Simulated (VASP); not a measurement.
# TeAs2 (P-6m2) in VASP: single point with PBE

Aim: the single point of TeAs2 with PBE.

Program: VASP 6.6.1. These are calculated values, not measurements. Logs are shortened: lines on timing, memory, paths and dates and some standing lists are left out, and cuts for length are marked.

## 1. The cell of the first run

It takes space group P-6m2 (No. 187, hexagonal). Conventional cell: a = 3.948 Å, b = 3.948 Å, c = 6.092 Å, α = 90.00°, β = 90.00°, γ = 120.00°. Te (site symmetry -6m2) has 6 As at 2.95 Å and 6 Te at 3.95 Å within 4.0 Å. Within 3.1 Å of As (site symmetry 3m) lie 1 As at 2.35 Å and 3 Te at 2.95 Å.

The cell was generated, and may not be a known phase.

## 2. Single point, PBE

INCAR

```
SYSTEM = TeAs2
PREC = Accurate ; ENCUT = 500
EDIFF = 1E-6 ; ISMEAR = 0
SIGMA = 0.1 ; LREAL = .FALSE.
LASPH = .TRUE. ; NELM = 120
ALGO = Normal ; ISIF = 2
LWAVE = .FALSE. ; LCHARG = .FALSE.
GGA = PE ; NBANDS = 15
GGA_COMPAT = .FALSE.
```

KPOINTS

```
Automatic mesh
0
G
  6 6 2
  0 0 0
```

POSCAR

```
TeAs2
1.0
    3.9480317436     -0.0000000030      0.0000000000
   -1.9740158692      3.4190957865      0.0000000000
    0.0000000000      0.0000000000      6.0917648790
Te As
1 2
Direct
    0.6666666667      0.3333333333      0.0000000000
    0.0000000000      0.0000000000      0.6930201775
    0.0000000000      0.0000000000      0.3069798225
```

Potentials or basis: VASP PAW PBE potentials, release 64 (Te, As).

On the command line:

```bash
$ cat potpaw_PBE.64/Te/POTCAR potpaw_PBE.64/As/POTCAR > POTCAR
$ mpirun -np 1 vasp_std > vasp.out
```

OUTCAR:

```text
SYSTEM = TeAs2
   PREC = Accurate
   ENCUT = 500
   EDIFF = 1E-6
   ISMEAR = 0
   LREAL = .FALSE.
   LASPH = .TRUE.
   NELM = 120
   ISIF = 2
   GGA = PE

 ion  position               nearest neighbor table
   1  0.667  0.333  0.000-   2 2.95   3 2.95   2 2.95   3 2.95   2 2.95   3 2.95
   2  0.000  0.000  0.693-   3 2.35   1 2.95   1 2.95   1 2.95
   3  0.000  0.000  0.307-   2 2.35   1 2.95   1 2.95   1 2.95

  LATTYP: Found a hexagonal cell.
 ALAT       =     3.9480317436
 C/A-ratio  =     1.5429878164

  Lattice vectors:

 A1 = (   3.9480317436,  -0.0000000030,   0.0000000000)
 A2 = (  -1.9740158692,   3.4190957865,   0.0000000000)
 A3 = (   0.0000000000,   0.0000000000,   6.0917648790)

Analysis of symmetry for initial positions (statically):
=====================================================================
 Subroutine PRICEL returns:
 Original cell was already a primitive cell.

 Routine SETGRP: Setting up the symmetry group for a
 hexagonal supercell.

 Subroutine GETGRP returns: Found 12 space group operations
 (whereof 12 operations were pure point group operations)
 out of a pool of 24 trial point group operations.

The static configuration has the point symmetry D_3h.

Analysis of symmetry for dynamics (positions and initial velocities):
=====================================================================
 Subroutine PRICEL returns:
 Original cell was already a primitive cell.

 Routine SETGRP: Setting up the symmetry group for a
 hexagonal supercell.

 Subroutine GETGRP returns: Found 12 space group operations
 (whereof 12 operations were pure point group operations)
 out of a pool of 24 trial point group operations.

The dynamic configuration has the point symmetry D_3h.

 Subroutine INISYM returns: Found 12 space group operations
 (whereof 12 operations are pure point group operations),
 and found     1 'primitive' translations

----------------------------------------------------------------------------------------

                                     Primitive cell

  volume of cell :      82.2309

  direct lattice vectors                    reciprocal lattice vectors
     3.948031744 -0.000000003  0.000000000     0.253290770  0.146237494  0.000000000
    -1.974015869  3.419095786  0.000000000     0.000000000  0.292474988  0.000000000
     0.000000000  0.000000000  6.091764879     0.000000000  0.000000000  0.164156040

  length of vectors
     3.948031744  3.948031744  6.091764879     0.292474988  0.292474988  0.164156040

  position of ions in fractional coordinates (direct lattice)
     0.666666667  0.333333333  0.000000000
     0.000000000  0.000000000  0.693020178
     0.000000000  0.000000000  0.306979822

  ion indices of the primitive-cell ions
   primitive index   ion index
                 1           1
                 2           2
                 3           3

----------------------------------------------------------------------------------------

 KPOINTS: Automatic mesh

Automatic generation of k-mesh.
 Grid dimensions read from file:
 generate k-points for:    6    6    2

 Generating k-lattice:

  Cartesian coordinates                     Fractional coordinates (reciprocal lattice)
     0.042215128  0.024372916  0.000000000     0.166666667 -0.000000000  0.000000000
     0.000000000  0.048745831  0.000000000     0.000000000  0.166666667  0.000000000
     0.000000000  0.000000000  0.082078020     0.000000000  0.000000000  0.500000000

  Length of vectors
     0.048745831  0.048745831  0.082078020

  Shift w.r.t. Gamma in fractional coordinates (k-lattice)
     0.000000000  0.000000000  0.000000000

 Subroutine IBZKPT returns following result:
 ===========================================

 Found     14 irreducible k-points:

 Following reciprocal coordinates:
            Coordinates               Weight
  0.000000  0.000000  0.000000      1.000000
  0.166667 -0.000000  0.000000      6.000000
  0.333333 -0.000000  0.000000      6.000000
  0.500000  0.000000  0.000000      3.000000
  0.166667  0.166667  0.000000      6.000000
  0.333333  0.166667  0.000000     12.000000
  0.333333  0.333333  0.000000      2.000000
  0.000000  0.000000  0.500000      1.000000
  0.166667 -0.000000  0.500000      6.000000
  0.333333 -0.000000  0.500000      6.000000
  0.500000  0.000000  0.500000      3.000000
  0.166667  0.166667  0.500000      6.000000
  0.333333  0.166667  0.500000     12.000000
  0.333333  0.333333  0.500000      2.000000
   k-points           NKPTS =     14   k-points in BZ     NKDIM =     14   number of bands    NBANDS=     15
   number of dos      NEDOS =    301   number of ions     NIONS =      3
   total plane-waves  NPLWV =  43200
   dimension x,y,z NGX =    30 NGY =   30 NGZ =   48
   dimension x,y,z NGXF=    60 NGYF=   60 NGZF=   96
   ions per type =               1   2
   NGX,Y,Z   is equivalent  to a cutoff of  12.63, 12.63, 13.10 a.u.
   NGXF,Y,Z  is equivalent  to a cutoff of  25.27, 25.27, 26.20 a.u.
 SYSTEM =  TeAs2
   PREC   = accura    normal or accurate (medium, high low for compatibility)
   ISTART =      0    job   : 0-new  1-cont  2-samecut
   ICHARG =      2    charge: 1-file 2-atom 10-const
   ISPIN  =      1    spin polarized calculation?
   LNONCOLLINEAR =      F non collinear calculations
   LSORBIT =      F    spin-orbit coupling
   LASPH  =      T    aspherical Exc in radial PAW
   ENCUT  =  500.0 eV  36.75 Ry    6.06 a.u.   7.20  7.20 11.11*2*pi/ulx,y,z
   NELM   =    120;   NELMIN=  2; NELMDL= -5     # of ELM steps
   EDIFF  = 0.1E-05   stopping-criterion for ELM
   LREAL  =      F    real-space projection
   EDIFFG = 0.1E-04   stopping-criterion for IOM
   NSW    =      0    number of steps for IOM
   IBRION =     -1    ionic relax: 0-MD 1-quasi-New 2-CG
   NFREE  =      0    steps in history (QN), initial steepest desc. (CG)
   ISIF   =      2    stress and relaxation
   ISYM   =      2    0-nonsym 1-usesym 2-fastsym
   POTIM  = 0.5000    time-step for ionic-motion
   TEBEG  =    0.0;   TEEND  =   0.0 temperature during run
   PSTRESS=    0.0 pullay stress
   NELECT =      16.0000    total number of electrons
   NUPDOWN=      -1.0000    fix difference up-down
   EMIN   =  10.00;   EMAX   =-10.00  energy-range for DOS
   EFERMI =   0.00;   METHOD = LEGACY
   ISMEAR =     0;   SIGMA  =   0.10  broadening in eV -4-tet -1-fermi 0-gaus
   EFERMI_NEDOS =   21; number of points for ismear=-14 and -15
   IALGO  =     38    algorithm
   IMIX   =      4    mixing-type and parameters
     AMIX     =   0.40;   BMIX     =  1.00
     AMIX_MAG =   1.60;   BMIX_MAG =  1.00
  volume/ion in A,a.u.               =      27.41       184.97
  Fermi-wavevector in a.u.,A,eV,Ry     =   0.948644  1.792677 12.244222  0.899925
  Thomas-Fermi vector in A             =   2.076852
   LORBIT       =      0    0 simple, 1 ext, 2 COOP (PROOUT), +10 PAW based schemes
   GGA     = PE    functional components
   LHFCALC =     F    Hartree Fock is set to
   AEXX    =    0.0000 exact exchange contribution
   IVDW    =     0    specifies the selected vdW correction
   LEPSILON=     F    determine dielectric tensor
   LRPA    =     F    only Hartree local field effects (RPA)
 non-spin polarized calculation
 Gauss-broadening in eV      SIGMA  =   0.10
  energy-cutoff  :      500.00
  volume of cell :       82.23
 maximum number of plane-waves:      2104
 NGX is ok and might be reduce to    30

 number of electron      16.0000001 magnetization

 Free energy of the ion-electron system (eV)
  ---------------------------------------------------
  ext. energy  EPLUGINS =         0.00000000
  ---------------------------------------------------
  free energy    TOTEN  =       -11.38626713 eV

  energy without entropy =      -11.37472343  energy(sigma->0) =      -11.38049528

 E-fermi :   5.2487     XC(G=0):  -9.2967

 val. band max:        5.2292725851   @ k =   0.1667   0.1667   0.0000
 cond. band min:       5.3190932330   @ k =   0.3333  -0.0000   0.0000
 fundamental gap:      0.0898206480
 Fermi energy:         5.2486721637

 k-point     1 :       0.0000    0.0000    0.0000
  band No.  band energies     occupation
      1      -9.2183      2.00000
      2      -5.5961      2.00000
      3      -5.1733      2.00000
      4       2.9647      2.00000
      5       2.9647      2.00000
      6       3.0663      2.00000
      7       4.5651      2.00000
      8       5.5039      0.00031
      9       5.5039      0.00031
     10       6.3025      0.00000
     11       6.3025      0.00000
     12       8.7793      0.00000
     13       9.6734      0.00000
     14      11.1563      0.00000
     15      11.6191      0.00000

 k-point     2 :       0.1667   -0.0000    0.0000
  band No.  band energies     occupation
      1      -8.9549      2.00000
      2      -5.6120      2.00000
      3      -4.9504      2.00000
      4       0.9399      2.00000
      5       2.4720      2.00000
      6       3.3311      2.00000
      7       3.7366      2.00000
      8       5.3491      0.15533
      9       5.8191      0.00000
     10       6.0442      0.00000
     11       6.7676      0.00000
     12       9.6094      0.00000
     13       9.9341      0.00000
     14      10.5629      0.00000
     15      11.9723      0.00000
[... 185 lines left out ...]
      3      -4.5100      2.00000
      4      -0.0477      2.00000
      5       0.7157      2.00000
      6       2.1917      2.00000
      7       2.6307      2.00000
      8       2.6945      2.00000
      9       5.7600      0.00000
     10       6.1381      0.00000
     11       7.7549      0.00000
     12       8.7016      0.00000
     13      10.8423      0.00000
     14      12.1777      0.00000
     15      12.2524      0.00000

 k-point    14 :       0.3333    0.3333    0.5000
  band No.  band energies     occupation
      1      -6.8030      2.00000
      2      -6.6334      2.00000
      3      -4.9586      2.00000
      4       0.0110      2.00000
      5       0.0461      2.00000
      6       1.8200      2.00000
      7       2.3820      2.00000
      8       2.9833      2.00000
      9       5.7681      0.00000
     10       6.2455      0.00000
     11       7.3369      0.00000
     12      10.0877      0.00000
     13      11.3878      0.00000
     14      12.0940      0.00000
     15      12.8590      0.00000

------------------------ aborting loop because EDIFF is reached ----------------------------------------

  FORCE on cell =-STRESS in cart. coord.  units (eV):
  Direction    XX          YY          ZZ          XY          YZ          ZX
  --------------------------------------------------------------------------------------
  -------------------------------------------------------------------------------------
  Total        0.0007165      0.0007165      0.1069149      0.0000000      0.0000000      0.0000000
  in kB        0.0139605      0.0139605      2.0831179      0.0000000      0.0000000      0.0000000
  external PRESSURE =       0.7036797 kB  Pullay stress =       0.0000000 kB

 VOLUME and BASIS-vectors are now :
 -----------------------------------------------------------------------------
  energy-cutoff  :      500.00
  volume of cell :       82.23
      direct lattice vectors                 reciprocal lattice vectors
     3.948031744 -0.000000003  0.000000000     0.253290770  0.146237494  0.000000000
    -1.974015869  3.419095786  0.000000000     0.000000000  0.292474988  0.000000000
     0.000000000  0.000000000  6.091764879     0.000000000  0.000000000  0.164156040

 POSITION                                       TOTAL-FORCE (eV/Angst)
 -----------------------------------------------------------------------------------
      1.97402      1.13970      0.00000        -0.000000      0.000000      0.000000
      0.00000      0.00000      4.22172         0.000000     -0.000000      0.070328
      0.00000      0.00000      1.87005         0.000000      0.000000     -0.070328
 -----------------------------------------------------------------------------------
    total drift:                               -0.000000      0.000000      0.000000

  FREE ENERGIE OF THE ION-ELECTRON SYSTEM (eV)
  ---------------------------------------------------
  free  energy   TOTEN  =       -11.3862671322 eV

  energy  without entropy=      -11.3747234311  energy(sigma->0) =      -11.38049528
```

Run time: 16 s. Hardware: 1 thread of Intel Xeon (Emerald Rapids), shared host; peak memory 0.2 GiB.

Results:

- Free energy: -11.3863 eV
- Pressure: 0.1 GPa
- Largest force: 0.070 eV/Å
- Band gap on the k mesh: zero (bands 8 and 9 overlap by 1.07 eV)

Forces in eV/Å, atoms in the order of the input:
```
Te   0.000  0.000  0.000
As   0.000  0.000  0.070
As   0.000  0.000 -0.070
```

Levels at points of the mesh, in eV from the Fermi level:
| k point | band 5 | band 6 | band 7 | band 8 | band 9 | band 10 | band 11 | band 12 |
| --- | --- | --- | --- | --- | --- | --- | --- | --- |
| (0.00, 0.00, 0.00) | -2.28 | -2.18 | -0.68 | 0.26 | 0.26 | 1.05 | 1.05 | 3.53 |
| (0.50, 0.00, 0.00) | -4.47 | -3.72 | -3.06 | -0.10 | 0.18 | 0.74 | 1.96 | 4.19 |
| (0.00, 0.00, 0.50) | -1.85 | -1.85 | -0.87 | -0.87 | 1.15 | 1.64 | 1.64 | 1.65 |
| (0.50, 0.00, 0.50) | -3.56 | -3.30 | -3.08 | -1.72 | 0.11 | 0.20 | 2.37 | 3.13 |

Caveat: the k points lie up to 0.52 Å⁻¹ apart, too coarse for converged energies and pressures of a metal; spin-orbit coupling is left out, which moves the levels of the heavy elements.

The gap in the log of VASP goes by the Fermi energy; the results here count the filled bands.